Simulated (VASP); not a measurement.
A run of VASP 6.6.1 is set up as follows.

The input INCAR:

```
ALGO     = Normal         # electronic algorithm
DIPOL    = 0.5 0.5 0.274
EDIFF    = 1E-6           # SCF threshold, eV
ENCUT    = 400            # plane-wave cutoff, eV
GGA      = PE             # functional
GGA_COMPAT= F            
IDIPOL   = 3            
ISIF     = 2              # what is computed and relaxed
ISMEAR   = -1             # smearing method
LASPH    = T              # aspherical terms in the spheres
LCHARG   = T              # write CHGCAR
LDIPOL   = T            
LELF     = T              # ELF
LREAL    = F              # projectors in reciprocal space
LVACPOTAV= T            
LVHAR    = T            
LWAVE    = F              # write WAVECAR
NBANDS   = 32             # bands
NELM     = 120            # most SCF steps
NELMDL   = -8           
PREC     = Accurate       # precision mode
SIGMA    = 0.02           # smearing width, eV
```

Contents of KPOINTS:

```
k-points
0
Gamma
  6 6 1
```

POSCAR

```
Bi2Se3
1.0
    5.2089538051      0.0000002286      0.0000000000
   -2.6044771006      4.5110862081      0.0000000000
    0.0000000000      0.0000000000     31.0190201033
Bi Se
2 3
Direct
    0.3333333333      0.6666666667      0.3076153470
    0.6666666667      0.3333333333      0.2404354923
    0.3333333333      0.6666666667      0.2160114836
    0.6666666667      0.3333333333      0.3320393556
    0.0000000000      1.0000000000      0.2740254196
```

Potentials or basis: VASP PAW PBE potentials, release 64 (Bi_d, Se).

The run is started by

```console
$ cat potpaw_PBE.64/Bi_d/POTCAR potpaw_PBE.64/Se/POTCAR > POTCAR
$ mpirun -np 1 vasp_std > vasp.out
```

Problem. Estimate the band gap on the k mesh.

Solution. 0.81 eV (least direct gap 1.07 eV).

Problem. Estimate the largest force.

Solution. 0.008 eV/Å.

Forces in eV/Å, atoms in the order of the input:
```
Bi   0.000  0.000  0.008
Bi   0.000  0.000 -0.008
Se   0.000  0.000 -0.005
Se   0.000  0.000  0.005
Se   0.000  0.000  0.000
```

Caveat: spin-orbit coupling is left out, which moves the levels of the heavy elements.

The PBE single point behind this (5 atoms in its input) needed 3.8 min of wall time on one MPI rank of Intel Xeon (Emerald Rapids). The host was shared, so the time is rough.
